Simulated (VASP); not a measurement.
Runs of VASP 6.6.1 on CsCl. The structure is cubic, space group Fm-3m (No. 225). The conventional cell has a = 7.004 Å, b = 7.004 Å, c = 7.004 Å, α = 90.00°, β = 90.00°, γ = 90.00°. Cs (site symmetry m-3m) has 6 Cl at 3.50 Å within 4.6 Å. Cl (site symmetry m-3m) has 6 Cs at 3.50 Å within 4.6 Å. 

```tsv
level	potentials or basis	k mesh	cutoff (eV)	grid for exact exchange (PRECFOCK)	share of exact exchange	screening parameter	gap on the mesh (eV)	pressure (GPa)
PBE	VASP PAW PBE potentials, release 64 (Cs_sv, Cl)	4 × 4 × 4	500	-	-	-	4.92	0.4
HSE06	VASP PAW PBE potentials, release 64 (Cs_sv, Cl)	4 × 4 × 4	400	Normal	0.25	0.2079 1/Å	6.16	(a)
r2SCAN	VASP PAW PBE potentials, release 64 (Cs_sv, Cl)	4 × 4 × 4	550	-	-	-	5.47	0.0
LDA	VASP PAW LDA potentials, release 64 (Cs_sv, Cl)	4 × 4 × 4	500	-	-	-	4.49	(b)
PBE	VASP PAW PBE potentials, release 64 (Cs_sv, Cl)	6 × 6 × 6	500	-	-	-	4.92	0.4
```

Alike in all rows: task single point; no spin polarisation; cell as given; smearing gaussian 0.01 eV.

Task: Fill in the values left out.

Result: (a) 0.2; (b) -1.6.

Caveats: spin-orbit coupling is left out, which moves the levels of the heavy elements; the PAW data sets were made with another functional, which shifts forces and pressure a little (at least some runs).

A k mesh can miss the band edges, and the runs leave out spin-orbit coupling on Cs.

Wall times with 2 atoms in the input: LDA single point, 11 s; PBE single point (2 runs), 11 to 22 s each; r2SCAN single point, 62 s; HSE06 single point, 8.1 min. They ran on one MPI rank of Intel Xeon Platinum 8259CL (Skylake/Cascade Lake). Launch command: `mpirun -np 1 vasp_std > vasp.out`. Each time covers all that its run computed. The hosts were shared, so the times are rough.
